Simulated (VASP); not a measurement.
**Ge: single point with PBE+D3(BJ)**

System: Ge, a slab with vacuum.

```
CELL_PARAMETERS angstrom
4.02269 0.00000 0.00000
-2.01134 3.48375 0.00000
0.00000 0.00000 18.86852
ATOMIC_POSITIONS crystal
Ge 0.33333 0.66667 0.27476
Ge 0.66667 0.33333 0.23849
Ge 0.66667 0.22222 0.51507
Ge 0.00000 0.88889 0.47880
```

This cell differs from its parent crystal: layers slid over each other.

- Program: VASP 6.6.1
- Task: single point
- Functional: PBE
- Dispersion: D3(BJ)
- Potentials or basis: VASP PAW PBE potentials, release 64 (Ge_d)
- Cutoff: 520 eV
- k mesh: 9 × 9 × 1
- Occupations: gaussian, width 0.1 eV
- Spin: no spin polarisation

The largest force is 0.136 eV/Å. The band gap on the k mesh is 0.23 eV and the dispersion energy per atom is -0.202 eV.

Forces in eV/Å, atoms in the order of the input:
```
Ge  -0.017  0.019  0.134
Ge   0.003 -0.005  0.023
Ge  -0.003  0.005 -0.023
Ge   0.017 -0.019 -0.134
```

Levels at points of the mesh, in eV from the valence-band top:
| k point | band 24 | band 25 | band 26 | band 27 | band 28 | band 29 | band 30 | band 31 | band 32 | band 33 |
| --- | --- | --- | --- | --- | --- | --- | --- | --- | --- | --- |
| (0.00, 0.00, 0.00) | -3.04 | -0.32 | -0.31 | -0.29 | -0.28 | 0.63 | 0.82 | 2.14 | 3.46 | 3.98 |

Wall time 4.9 min on 1 thread of Intel(R) Xeon(R) 6975P-C (Granite Rapids), with other jobs on the host, peak memory 0.53 GiB.

Caveat: the cell differs from its parent crystal (layers slid over each other).
